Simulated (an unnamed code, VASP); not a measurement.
# HfSiO4 in VASP and in the unnamed code

The input INCAR:

```
  PREC = Accurate
  ENCUT = 600
  EDIFF = 1E-7
  ISMEAR = 0
  SIGMA = 0.02
  LREAL = F
  LASPH = T
  NELM = 120
  ALGO = Normal
  ISIF = 3
  LWAVE = F
  LCHARG = F
  GGA = PE
  IBRION = 2
  NSW = 100
  EDIFFG = -0.01
  GGA_COMPAT = F
  NELMIN = 4
```

KPOINTS

```
Automatic mesh
0
Gamma
  8 8 8
```

The input POSCAR:

```
HfSiO4
1.0
   -2.3103619142      2.3103619142      3.0463052081
    2.3103619142     -2.3103619142      3.0463052081
    2.3103619142      2.3103619142     -3.0463052081
Hf Si O
1 1 4
Direct
    0.0000000000      0.0000000000      0.0000000000
    0.5000000000      0.5000000000      0.0000000000
    0.8559620621      0.4339202922      0.0000000000
    0.1440379379      0.1440379379      0.5779582301
    0.5660797078      0.5660797078      0.4220417699
    0.4339202922      0.8559620621      0.0000000000
```

Input for the unnamed code:

```yaml
crystal:
  lattice:
    - [-2.3103619142, 2.3103619142, 3.0463052081]
    - [2.3103619142, -2.3103619142, 3.0463052081]
    - [2.3103619142, 2.3103619142, -3.0463052081]
  atoms:
    - { symbol: Hf, position: [0.0, 0.0, 0.0] }
    - { symbol: Si, position: [0.5, 0.5, 0.0] }
    - { symbol: O, position: [0.8559620621, 0.4339202922, 0.0] }
    - { symbol: O, position: [0.1440379379, 0.1440379379, 0.5779582301] }
    - { symbol: O, position: [0.5660797078, 0.5660797078, 0.4220417699] }
    - { symbol: O, position: [0.4339202922, 0.8559620621, 0.0] }
basis:
  ecutwfc: 420
kpoints:
  mp_grid: { grid: [8, 8, 8] }
hamiltonian:
  xc: pbe
scf:
  occupations: { method: gaussian, width: 0.02 }
output:
  forces: true
  stress: true
  eigenvalues: true
relax:
  adjacent_minimum: "off"
  f_tol: 0.01
  max_steps: 80
  cell: { stress_tol: 0.05 }
```

Alike in both runs: task relaxation of cell and atoms; functional PBE; k mesh 8 × 8 × 8; occupations gaussian, width 0.02 eV; no spin polarisation.

|  | VASP | unnamed code |
| --- | --- | --- |
| version | VASP 6.6.1 | unnamed code |
| potentials or method | VASP PAW PBE potentials, release 64 (Hf_pv, Si, O) | scalar-relativistic, plane waves, PAW |
| plane-wave cutoff (eV) | 600 | 420 |
| valence electrons in the cell | 38 | 54 |

```tsv
	VASP	unnamed code	unnamed code less VASP
gap on the k mesh at the Fermi level, each at its own relaxed structure (eV)	3.53	3.54	+0.008
relaxed volume (Å³/atom)	10.74	10.84	+0.096
relaxed length of the cell vector where the two differ most in proportion (Å)	4.454	4.467	+0.0136
```

VASP's potentials hold 38 valence electrons a cell and the unnamed code's 54, so a difference there can come from the potentials and not from the codes.

Spin-orbit coupling is off throughout.

Run times:

|  | VASP | unnamed code |
| --- | --- | --- |
| wall time | not given | 65 s |
| run on | 1 core | 1 thread |
| processor | Intel Xeon 6975P-C (Granite Rapids) | Intel Xeon at 2.5 GHz (Skylake/Cascade Lake) |
| launch command | `mpirun -np 1 vasp_std > vasp.out` | `dft run input.yaml --threads 1 --pin off --max-ram 2560MiB --backend cpu --events-out ev --progress --plain --runs-dir out` |

Each time is that of a single run on a host shared with other jobs, which can slow it. The unnamed code's time covers its whole relaxation, of 3 steps. The unnamed code was a development build.
